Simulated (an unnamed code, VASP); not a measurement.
Two plane-wave programs on AlN

File POSCAR:

```
AlN
1.0
    0.0000000000      1.9986797676      2.0351329808
    1.9986797676      0.0000000000      2.0351329808
    1.9986797676      1.9986797676      0.0000000000
Al N
1 1
Direct
    0.0000000000      0.0000000000      0.0000000000
    0.5000000000      0.5000000000      0.5000000000
```

Contents of INCAR.step1:

```
  ALGO = Normal
  EDIFF = 1E-5
  ENCUT = 520
  GGA = PE
  ISIF = 2
  ISMEAR = 0
  LASPH = T
  LCHARG = F
  LREAL = F
  LWAVE = T
  NBANDS = 11
  NELM = 60
  PREC = Accurate
  SIGMA = 0.01
```

Contents of INCAR.step2:

```
  ALGO = Normal
  EDIFF = 1E-7
  ENCUT = 520
  GGA = PE
  HFSCREEN = 0.2079
  ISIF = 2
  ISMEAR = 0
  ISTART = 1
  LASPH = T
  LCHARG = F
  LHFCALC = T
  LREAL = F
  LWAVE = F
  NBANDS = 11
  NELM = 60
  PREC = Accurate
  PRECFOCK = Normal
  SIGMA = 0.01
```

File KPOINTS:

```
k-points
0
Gamma
  8 8 8
```

Input for the unnamed code:

```yaml
crystal:
  lattice:
    - [0.0, 1.9986797676, 2.0351329808]
    - [1.9986797676, 0.0, 2.0351329808]
    - [1.9986797676, 1.9986797676, 0.0]
  atoms:
    - { symbol: Al, position: [0.0, 0.0, 0.0] }
    - { symbol: "N", position: [0.5, 0.5, 0.5] }
kpoints:
  mp_grid: { grid: [8, 8, 8] }
  band_path:
    path:
      - [0.0, 0.0, 0.0]
      - [0.5, 0.0, 0.5]
      - [0.625, 0.25, 0.625]
      - [0.375, 0.375, 0.75]
      - [0.5, 0.5, 0.5]
      - [0.5, 0.25, 0.75]
      - [0.0, 0.5, 0.5]
    npoints: 1
hamiltonian:
  xc: hse06
scf:
  occupations: { method: fixed }
  n_extra_bands: 4
output:
  forces: true
  stress: true
  eigenvalues: true
  write_density: true
  write_potential: true
  elf: true
  volumetric_format: npy
```

Change from the starting cell: epitaxial_xy strain -1.0%.

Alike in both runs: task single point; functional HSE06; k mesh 8 × 8 × 8; no spin polarisation.

|  | VASP | unnamed code |
| --- | --- | --- |
| version | VASP 6.6.1 | unnamed code |
| potentials or method | VASP PAW PBE potentials, release 64 (Al, N) | plane waves, PAW |
| plane-wave cutoff (eV) | 520 | 420 |
| occupations | gaussian, width 0.01 eV | fixed |
| valence electrons in the cell | 8 | 8 |

```tsv
	VASP	unnamed code	unnamed code less VASP
gap on the k mesh at the Fermi level (eV)	5.98	6.06	+0.072
pressure (GPa)	2.1	2.0	-0.09
traceless stress, the component that is largest in VASP (GPa)	-3.59	-3.63	-0.036
```

The unnamed code's warnings: stress exchange threshold loose, stress scf threshold loose.

How long it took:

- unnamed code: 32 s of wall time on 1 NVIDIA H100 GPU, with 2 threads of an AMD EPYC 7R13 (Zen 3).

Each time is that of a single run on a host shared with other jobs, which can slow it. A time includes anything else that the run computed. The unnamed code was a development build.
